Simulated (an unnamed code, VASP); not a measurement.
One calculation of MoC6O6, two programs

```
Mo C O
1.0
    17.44067    0.00000    0.00000
     0.00000   17.43267    0.00000
     0.00000    0.00000   17.39653
Mo C O
1 6 6
Cartesian
  8.7116 8.7176 8.6900
  10.7678 8.7180 8.6907
  6.6551 8.7141 8.6938
  8.7113 10.7741 8.6872
  8.7146 6.6614 8.6910
  8.7136 8.7194 10.7463
  8.7107 8.7161 6.6336
  11.9183 8.7171 8.6927
  5.5045 8.7111 8.6974
  8.7124 11.9246 8.6852
  8.7171 5.5108 8.6910
  8.7154 8.7201 11.8969
  8.7108 8.7154 5.4830
```

Alike in both runs: functional PBE; dispersion D3(BJ); k mesh 1 × 1 × 1; occupations gaussian, width 0.005 eV; no spin polarisation.

The unnamed code relaxed the structure, and its values are those at the end. VASP's run is a single point on that final structure, the one shown.

|  | VASP | unnamed code |
| --- | --- | --- |
| version | VASP 6.6.1 | unnamed code |
| potentials or method | VASP PAW PBE potentials, release 64 (Mo_sv, C, O), cutoff 520 eV | scalar-relativistic, plane waves, PAW |
| valence electrons in the cell | 74 | 74 |

|  | VASP | unnamed code | unnamed code less VASP |
| --- | --- | --- | --- |
| gap on the k mesh at the Fermi level (eV) | 3.58 | 3.59 | +0.002 |
| rms of the force components (eV/Å) | 0.466 | 0.001 | -0.4652 |

One of these differences is far larger than is usual between the two programs; its cause wasn't traced.

Noted on VASP's run: the standard files for N, O and F lose accuracy on very short bonds.

How long it took:

- unnamed code: 34 s of wall time on 4 threads of an Arm Neoverse V2, started by `dft run input.yaml --threads 4 --pin off --max-ram 11264MiB --backend cpu --events-out ev --progress --plain --runs-dir out`.

Each run was timed once on a host shared with other jobs, which can slow it. The unnamed code's time covers its whole relaxation, of 5 steps. The unnamed code was a development build.
